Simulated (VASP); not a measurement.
Here is a VASP 6.6.1 calculation.

File INCAR:

```
  ALGO = Normal
  EDIFF = 1E-6
  ENCUT = 400
  GGA = PE
  GGA_COMPAT = False
  ISIF = 2
  ISMEAR = 0
  LASPH = True
  LCHARG = True
  LELF = True
  LREAL = False
  LVHAR = True
  LWAVE = False
  NBANDS = 46
  NELM = 120
  PREC = Accurate
  SIGMA = 0.03
```

File KPOINTS:

```
k-points
0
Gamma
  6 4 4
```

The input POSCAR:

```
Cd2SeS
1.0
    4.3815180566      0.0000000000      0.0000000000
    0.0000000000      6.1964022626      0.0000000000
    0.0000000000      0.0000000000      8.4300995302
Cd S Se
4 2 2
Direct
    0.0000000000      0.0139334824      0.0025735063
    0.5000000000      0.5139334824      0.2367968358
    0.0000000000      0.9925620411      0.4866716548
    0.5000000000      0.4925620411      0.7526986873
    0.5000000000      0.2464312222      0.0000935627
    0.0000000000      0.7464312222      0.2392767794
    0.5000000000      0.2470732544      0.4896420264
    0.0000000000      0.7470732544      0.7497283157
```

Potentials or basis: VASP PAW PBE potentials, release 64 (Cd, S, Se).

The run is started by

```sh
$ cat potpaw_PBE.64/Cd/POTCAR potpaw_PBE.64/S/POTCAR potpaw_PBE.64/Se/POTCAR > POTCAR
$ mpirun -np 1 vasp_std > vasp.out
```

Task: Estimate the pressure.

Result: -1.5 GPa.

Task: What does it give for the largest force?

Result: 0.015 eV/Å.

Task: Predict the band gap on the k mesh.

Result: 0.59 eV.

Forces in eV/Å, atoms in the order of the input:
```
Cd   0.000  0.015 -0.004
Cd   0.000  0.015  0.004
Cd   0.000 -0.002  0.002
Cd   0.000 -0.002 -0.002
S    0.000 -0.012  0.002
S    0.000 -0.012 -0.002
Se   0.000 -0.001  0.002
Se   0.000 -0.001 -0.002
```

Caveat: semilocal functionals underestimate gaps, and a narrow one can read as zero.

Run time: the PBE single point behind this (8 atoms in its input) needed 6.6 min (wall time) on one MPI rank of virtual AMD Turin. The host was shared with other jobs.
